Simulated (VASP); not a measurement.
# Ga2AsP (R3m) in VASP: single point with LDA

Aim: the single point of Ga2AsP with LDA.

Everything below comes from runs of VASP 6.6.1. Logs are shortened: lines on timing, memory, paths and dates and some standing lists are left out, and cuts for length are marked.

### Step 1. The cell of the first run

It takes space group R3m (No. 160, trigonal). The conventional cell has a = 3.930 Å, b = 3.930 Å, c = 19.252 Å, α = 90.00°, β = 90.00°, γ = 120.00°. Ga (site symmetry 3m) has 3 P at 2.39 Å and 1 As at 2.45 Å within 3.2 Å. Ga (site symmetry 3m) has 1 P at 2.36 Å and 3 As at 2.42 Å within 3.1 Å. Within 3.1 Å of P (site symmetry 3m) lie 4 Ga at 2.36 to 2.39 Å. As (site symmetry 3m) has 4 Ga at 2.42 to 2.45 Å within 3.2 Å.

### Step 2. Single point, LDA

INCAR

```
PREC = Accurate
ENCUT = 500
EDIFF = 1E-6
ISMEAR = 0
SIGMA = 0.01
LREAL = F
LASPH = T
NELM = 120
ALGO = Normal
ISIF = 2
LWAVE = F
LCHARG = F
NBANDS = 26
GGA_COMPAT = F
```

KPOINTS

```
Automatic mesh
0
Gamma
  6 6 6
```

POSCAR

```
Ga2AsP
1.0
    1.9651094400      1.1345564600      6.4172648700
   -1.9651094400      1.1345564600      6.4172648700
    0.0000000000     -2.2691129300      6.4172648700
Ga P As
2 1 1
Direct
    0.9975557021      0.9975557021      0.9975556977
    0.5024910410      0.5024910410      0.5024910388
    0.6250197813      0.6250197813      0.6250197786
    0.1249334705      0.1249334705      0.1249334699
```

Potentials or basis: VASP PAW LDA potentials, release 64 (Ga_d, P, As).

The run is started by

```console
> cat potpaw_LDA.64/Ga_d/POTCAR potpaw_LDA.64/P/POTCAR potpaw_LDA.64/As/POTCAR > POTCAR
> mpirun -np 1 vasp_std > vasp.out
```

OUTCAR:

```text
PREC = Accurate
   ENCUT = 500
   EDIFF = 1E-6
   ISMEAR = 0
   LREAL = F
   LASPH = T
   NELM = 120
   ISIF = 2

 ion  position               nearest neighbor table
   1  0.998  0.998  0.998-   3 2.39   3 2.39   3 2.39   4 2.45
   2  0.502  0.502  0.502-   3 2.36   4 2.42   4 2.42   4 2.42
   3  0.625  0.625  0.625-   2 2.36   1 2.39   1 2.39   1 2.39
   4  0.125  0.125  0.125-   2 2.42   2 2.42   2 2.42   1 2.45

  LATTYP: Found a trigonal (rhomboedric) cell.
 ALAT       =     6.8066263217
 COS(alpha) =     0.8332984411

  Lattice vectors:

 A1 = (   1.9651094400,   1.1345564600,   6.4172648700)
 A2 = (  -1.9651094400,   1.1345564600,   6.4172648700)
 A3 = (   0.0000000000,  -2.2691129300,   6.4172648700)

Analysis of symmetry for initial positions (statically):
=====================================================================
 Subroutine PRICEL returns:
 Original cell was already a primitive cell.

 Routine SETGRP: Setting up the symmetry group for a
 trigonal (rhombohedral) supercell.

 Subroutine GETGRP returns: Found  6 space group operations
 (whereof  6 operations were pure point group operations)
 out of a pool of 12 trial point group operations.

The static configuration has the point symmetry C_3v.

Analysis of symmetry for dynamics (positions and initial velocities):
=====================================================================
 Subroutine PRICEL returns:
 Original cell was already a primitive cell.

 Routine SETGRP: Setting up the symmetry group for a
 trigonal (rhombohedral) supercell.

 Subroutine GETGRP returns: Found  6 space group operations
 (whereof  6 operations were pure point group operations)
 out of a pool of 12 trial point group operations.

The dynamic configuration has the point symmetry C_3v.

 Subroutine INISYM returns: Found  6 space group operations
 (whereof  6 operations are pure point group operations),
 and found     1 'primitive' translations

----------------------------------------------------------------------------------------

                                     Primitive cell

  volume of cell :      85.8448

  direct lattice vectors                    reciprocal lattice vectors
     1.965109440  1.134556460  6.417264870     0.254438755  0.146900284  0.051943210
    -1.965109440  1.134556460  6.417264870    -0.254438755  0.146900284  0.051943210
     0.000000000 -2.269112930  6.417264870     0.000000000 -0.293800568  0.051943209

  length of vectors
     6.806626322  6.806626322  6.806626323     0.298356952  0.298356952  0.298356952

  position of ions in fractional coordinates (direct lattice)
     0.997555702  0.997555702  0.997555698
     0.502491041  0.502491041  0.502491039
     0.625019781  0.625019781  0.625019779
     0.124933470  0.124933470  0.124933470

  ion indices of the primitive-cell ions
   primitive index   ion index
                 1           1
                 2           2
                 3           3
                 4           4

----------------------------------------------------------------------------------------

 KPOINTS: Automatic mesh

Automatic generation of k-mesh.
 Grid dimensions read from file:
 generate k-points for:    6    6    6

 Generating k-lattice:

  Cartesian coordinates                     Fractional coordinates (reciprocal lattice)
     0.042406459  0.024483381  0.008657202     0.166666667  0.000000000  0.000000000
    -0.042406459  0.024483381  0.008657202     0.000000000  0.166666667  0.000000000
     0.000000000 -0.048966761  0.008657202    -0.000000000 -0.000000000  0.166666667

  Length of vectors
     0.049726159  0.049726159  0.049726159

  Shift w.r.t. Gamma in fractional coordinates (k-lattice)
     0.000000000  0.000000000  0.000000000

 Subroutine IBZKPT returns following result:
 ===========================================

 Found     32 irreducible k-points:

 Following reciprocal coordinates:
            Coordinates               Weight
  0.000000  0.000000  0.000000      1.000000
  0.166667  0.000000  0.000000      6.000000
  0.333333  0.000000 -0.000000      6.000000
  0.500000  0.000000  0.000000      3.000000
  0.166667  0.166667  0.000000      6.000000
  0.333333  0.166667  0.000000     12.000000
[... 16 lines left out ...]
  0.500000  0.500000  0.166667      6.000000
 -0.333333  0.500000  0.166667     12.000000
 [... further k-points ...]
   k-points           NKPTS =     32   k-points in BZ     NKDIM =     32   number of bands    NBANDS=     26
   number of dos      NEDOS =    301   number of ions     NIONS =      4
   total plane-waves  NPLWV = 125000
   dimension x,y,z NGX =    50 NGY =   50 NGZ =   50
   dimension x,y,z NGXF=   100 NGYF=  100 NGZF=  100
   ions per type =               2   1   1
   NGX,Y,Z   is equivalent  to a cutoff of  12.21, 12.21, 12.21 a.u.
   NGXF,Y,Z  is equivalent  to a cutoff of  24.42, 24.42, 24.42 a.u.
 SYSTEM =  unknown system
   PREC   = accura    normal or accurate (medium, high low for compatibility)
   ISTART =      0    job   : 0-new  1-cont  2-samecut
   ICHARG =      2    charge: 1-file 2-atom 10-const
   ISPIN  =      1    spin polarized calculation?
   LNONCOLLINEAR =      F non collinear calculations
   LSORBIT =      F    spin-orbit coupling
   LASPH  =      T    aspherical Exc in radial PAW
   ENCUT  =  500.0 eV  36.75 Ry    6.06 a.u.  12.41 12.41 12.41*2*pi/ulx,y,z
   NELM   =    120;   NELMIN=  2; NELMDL= -5     # of ELM steps
   EDIFF  = 0.1E-05   stopping-criterion for ELM
   LREAL  =      F    real-space projection
   EDIFFG = 0.1E-04   stopping-criterion for IOM
   NSW    =      0    number of steps for IOM
   IBRION =     -1    ionic relax: 0-MD 1-quasi-New 2-CG
   NFREE  =      0    steps in history (QN), initial steepest desc. (CG)
   ISIF   =      2    stress and relaxation
   ISYM   =      2    0-nonsym 1-usesym 2-fastsym
   POTIM  = 0.5000    time-step for ionic-motion
   TEBEG  =    0.0;   TEEND  =   0.0 temperature during run
   PSTRESS=    0.0 pullay stress
   NELECT =      36.0000    total number of electrons
   NUPDOWN=      -1.0000    fix difference up-down
   EMIN   =  10.00;   EMAX   =-10.00  energy-range for DOS
   EFERMI =   0.00;   METHOD = LEGACY
   ISMEAR =     0;   SIGMA  =   0.01  broadening in eV -4-tet -1-fermi 0-gaus
   EFERMI_NEDOS =   21; number of points for ismear=-14 and -15
   IALGO  =     38    algorithm
   IMIX   =      4    mixing-type and parameters
     AMIX     =   0.40;   BMIX     =  1.00
     AMIX_MAG =   1.60;   BMIX_MAG =  1.00
  volume/ion in A,a.u.               =      21.46       144.83
  Fermi-wavevector in a.u.,A,eV,Ry     =   1.225381  2.315633 20.429929  1.501557
  Thomas-Fermi vector in A             =   2.360421
   LORBIT       =      0    0 simple, 1 ext, 2 COOP (PROOUT), +10 PAW based schemes
   GGA     = CA    functional components
   LHFCALC =     F    Hartree Fock is set to
   AEXX    =    0.0000 exact exchange contribution
   IVDW    =     0    specifies the selected vdW correction
   LEPSILON=     F    determine dielectric tensor
   LRPA    =     F    only Hartree local field effects (RPA)
 non-spin polarized calculation
 Gauss-broadening in eV      SIGMA  =   0.01
  energy-cutoff  :      500.00
  volume of cell :       85.84
 maximum number of plane-waves:      2203
 NGX is ok and might be reduce to    50
   NGX = 25   NGY = 25   NGZ = 25

 number of electron      35.9999999 magnetization

 Free energy of the ion-electron system (eV)
  ---------------------------------------------------
  ext. energy  EPLUGINS =         0.00000000
  ---------------------------------------------------
  free energy    TOTEN  =       -20.01478585 eV

  energy without entropy =      -20.01478585  energy(sigma->0) =      -20.01478585

 E-fermi :   4.3023     XC(G=0): -10.0230

 val. band max:        4.1969590209   @ k =   0.0000   0.0000   0.0000
 cond. band min:       5.0215088889   @ k =   0.0000   0.0000   0.0000
 fundamental gap:      0.8245498679
 Fermi energy:         4.3023103160

 k-point     1 :       0.0000    0.0000    0.0000
  band No.  band energies     occupation
      1     -10.8269      2.00000
      2     -10.7674      2.00000
      3     -10.7674      2.00000
      4     -10.6976      2.00000
      5     -10.6976      2.00000
      6     -10.6718      2.00000
[... 18 lines left out ...]
     25       8.7592      0.00000
     26      11.8767      0.00000

 k-point     2 :       0.1667    0.0000    0.0000
  band No.  band energies     occupation
      1     -10.8272      2.00000
      2     -10.7765      2.00000
      3     -10.7596      2.00000
      4     -10.7013      2.00000
      5     -10.6953      2.00000
      6     -10.6725      2.00000
[... 18 lines left out ...]
     25       9.6784      0.00000
     26      12.0459      0.00000

 k-point     3 :       0.3333    0.0000   -0.0000
  band No.  band energies     occupation
      1     -10.8372      2.00000
      2     -10.7878      2.00000
      3     -10.7460      2.00000
      4     -10.7078      2.00000
      5     -10.6889      2.00000
      6     -10.6844      2.00000
[... 18 lines left out ...]
     25      11.2889      0.00000
     26      11.5838      0.00000

 k-point     4 :       0.5000    0.0000    0.0000
  band No.  band energies     occupation
      1     -10.8455      2.00000
      2     -10.7918      2.00000
      3     -10.7405      2.00000
      4     -10.7115      2.00000
      5     -10.6895      2.00000
      6     -10.6843      2.00000
[... 18 lines left out ...]
     25      10.8603      0.00000
     26      11.2244      0.00000
[... 496 lines left out ...]
      1     -10.8424      2.00000
      2     -10.7947      2.00000
      3     -10.7451      2.00000
      4     -10.7082      2.00000
      5     -10.6904      2.00000
      6     -10.6815      2.00000
[... 18 lines left out ...]
     25      11.3910      0.00000
     26      11.6493      0.00000

 k-point    23 :       0.5000    0.5000    0.1667
  band No.  band energies     occupation
      1     -10.8409      2.00000
      2     -10.7910      2.00000
      3     -10.7469      2.00000
      4     -10.7106      2.00000
      5     -10.6896      2.00000
      6     -10.6790      2.00000
[... 18 lines left out ...]
     25      12.2956      0.00000
     26      12.3470      0.00000

 k-point    24 :      -0.3333    0.5000    0.1667
  band No.  band energies     occupation
      1     -10.8436      2.00000
      2     -10.7983      2.00000
      3     -10.7443      2.00000
      4     -10.7093      2.00000
      5     -10.6913      2.00000
      6     -10.6778      2.00000
[... 18 lines left out ...]
     25      11.8900      0.00000
     26      12.4906      0.00000

 [... further k-points ...]

------------------------ aborting loop because EDIFF is reached ----------------------------------------

  FORCE on cell =-STRESS in cart. coord.  units (eV):
  Direction    XX          YY          ZZ          XY          YZ          ZX
  --------------------------------------------------------------------------------------
  -------------------------------------------------------------------------------------
  Total       -1.2216047     -1.2216047     -1.2738533      0.0000000      0.0000000     -0.0000000
  in kB      -22.7995993    -22.7995993    -23.7747478      0.0000000      0.0000000     -0.0000000
  external PRESSURE =     -23.1246488 kB  Pullay stress =       0.0000000 kB

 VOLUME and BASIS-vectors are now :
 -----------------------------------------------------------------------------
  energy-cutoff  :      500.00
  volume of cell :       85.84
      direct lattice vectors                 reciprocal lattice vectors
     1.965109440  1.134556460  6.417264870     0.254438755  0.146900284  0.051943210
    -1.965109440  1.134556460  6.417264870    -0.254438755  0.146900284  0.051943210
     0.000000000 -2.269112930  6.417264870     0.000000000 -0.293800568  0.051943209

 POSITION                                       TOTAL-FORCE (eV/Angst)
 -----------------------------------------------------------------------------------
      0.00000      0.00000     19.20474         0.000000      0.000000     -0.005010
      0.00000     -0.00000      9.67385         0.000000     -0.000000      0.005407
      0.00000     -0.00000     12.03275         0.000000     -0.000000      0.005852
      0.00000      0.00000      2.40519         0.000000      0.000000     -0.006249
 -----------------------------------------------------------------------------------
    total drift:                                0.000000     -0.000006      0.000012

  FREE ENERGIE OF THE ION-ELECTRON SYSTEM (eV)
  ---------------------------------------------------
  free  energy   TOTEN  =       -20.0147858543 eV

  energy  without entropy=      -20.0147858543  energy(sigma->0) =      -20.01478585
```

It took 3.8 min on 1 thread of Intel Xeon 8481C, shared host; peak memory 0.3 GiB.

What came out:

| Property | Result |
| --- | --- |
| Free energy | -20.0148 eV |
| Pressure | -2.3 GPa |
| Largest force | 0.006 eV/Å |
| Band gap on the k mesh | 0.82 eV |

Forces on the atoms (eV/Å):
```
Ga   0.000  0.000 -0.005
Ga   0.000  0.000  0.005
P    0.000  0.000  0.006
As   0.000  0.000 -0.006
```

A k mesh can miss the band edges.
